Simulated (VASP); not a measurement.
B2C:

```
B C
1.0
    -2.43787    2.43787    2.44243
     2.43787   -2.43787    2.44243
     2.43787    2.43787   -2.44243
B C
4 2
Direct
  0.87500 0.12500 0.75000
  0.37500 0.12500 0.25000
  0.87500 0.62500 0.75000
  0.87500 0.12500 0.25000
  0.75000 0.25000 0.50000
  0.00000 0.00000 0.00000
```

The cell was generated, and may not be a known phase.

| Item | Value |
| --- | --- |
| Program | VASP 6.6.1 |
| Task | relaxation of cell and atoms |
| Functional | PBE |
| Potentials or basis | VASP PAW PBE potentials, release 64 (B, C) |
| Cutoff | 600 eV |
| k mesh | 5 × 5 × 5 |
| Occupations | gaussian, width 0.2 eV |
| Spin | no spin polarisation |

At the start: pressure 60.8 GPa; volume 9.68 Å³/atom.

How do energy, volume and symmetry change on relaxing?

Over 23 steps the energy falls by 623.3 meV/atom and the volume is 9.02 Å³/atom (-6.8 %); space group I4_1/amd (No. 141, to 0.1 Å) before and after.

Step by step:
```tsv
step	energy change (eV)	largest force (eV/Å)	pressure (GPa)	volume (Å³)
1	0.0000	0.0000	60.78	58.06
2	-1.9173	0.0000	-18.63	94.42
3	-3.1764	0.0000	-0.60	77.37
4	-3.1764	0.0000	0.11	76.95
5	-3.1818	0.0000	0.05	76.73
6	-3.1991	0.0000	-0.16	76.07
7	-3.2367	0.0000	-0.75	74.68
8	-3.3202	0.0000	-2.64	71.62
9	-3.4573	0.0000	-9.30	64.41
10	-3.4582	0.0000	-9.34	64.36
11	-3.4609	0.0000	-9.45	64.21
12	-3.4665	0.0000	-9.69	63.92
13	-3.4778	0.0000	-10.18	63.34
14	-3.5003	0.0000	-11.19	62.15
15	-3.5282	0.0000	-13.06	59.69
16	-3.5626	0.0000	-12.31	58.84
17	-3.6391	0.0000	-9.69	56.33
18	-3.6212	0.0000	-2.30	51.39
19	-3.6643	0.0000	-6.99	54.25
20	-3.6891	0.0000	-5.82	54.23
21	-3.7339	0.0000	-2.13	54.16
22	-3.6889	0.0000	6.05	53.94
23	-3.7397	0.0000	-0.18	54.11
```

Final structure:
```cif
data_structure
_symmetry_space_group_name_H-M 'P 1'
_symmetry_Int_Tables_number 1
_cell_length_a 4.4002
_cell_length_b 4.4002
_cell_length_c 4.4002
_cell_angle_alpha 97.739
_cell_angle_beta 97.739
_cell_angle_gamma 136.943
_cell_volume 54.11
loop_
_atom_site_label
_atom_site_type_symbol
_atom_site_fract_x
_atom_site_fract_y
_atom_site_fract_z
_atom_site_occupancy
B1 B 0.87500 0.12500 0.75000 1
B2 B 0.37500 0.12500 0.25000 1
B3 B 0.87500 0.62500 0.75000 1
B4 B 0.87500 0.12500 0.25000 1
C1 C 0.75000 0.25000 0.50000 1
C2 C 0.00000 0.00000 0.00000 1
```

Caveat: the k points lie up to 0.45 Å⁻¹ apart in the final cell, too coarse for converged energies and pressures of a metal.

The PBE cell relaxation behind this (6 atoms in its input) took 5.6 min of wall time on one MPI rank of Intel Xeon 8481C. The command was `mpirun -np 1 vasp_std > vasp.out`. The host was shared, so the time is rough.
